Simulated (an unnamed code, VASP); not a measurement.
# InP: VASP beside the unnamed code

```
In P
1.0
     0.04704    2.98190    2.98190
     2.98190    0.04704    2.98190
     2.98190    2.98190    0.04704
In P
1 1
Direct
  0.00130 0.00130 0.00130
  0.24870 0.24870 0.24870
```

Change from the starting cell: strained cell.

Alike in both runs: task relaxation of the atoms; functional PBE; k mesh 9 × 9 × 9; occupations gaussian, width 0.02 eV; no spin polarisation.

|  | VASP | unnamed code |
| --- | --- | --- |
| version | VASP 6.6.1 | unnamed code |
| potentials or method | VASP PAW PBE potentials, release 64 (In_d, P), cutoff 450 eV | scalar-relativistic, plane waves, PAW |
| valence electrons in the cell | 18 | 18 |

The unnamed code gave:

| Item | Value |
| --- | --- |
| gap on the k mesh at the Fermi level, each at its own relaxed structure (eV) | 0.50 |

Task: Estimate VASP's values.

Result: gap on the k mesh at the Fermi level, each at its own relaxed structure (eV): 0.49.

The unnamed code's warnings: stress scf threshold loose.

Time and hardware:

|  | VASP | unnamed code |
| --- | --- | --- |
| wall time | not given | 3.2 s |
| run on | 1 core | 4 threads |
| processor | AMD EPYC 7R13 | Intel Xeon Platinum 8488C (Sapphire Rapids) |
| launch command | `mpirun -np 1 vasp_std > vasp.out` | `dft run input.yaml --threads 4 --pin off --max-ram 8192MiB --backend cpu --events-out ev --progress --plain --runs-dir out` |

Each run was timed once on a shared host, so it is rough. The unnamed code's time covers its whole relaxation, of 2 steps. The unnamed code was a development build.
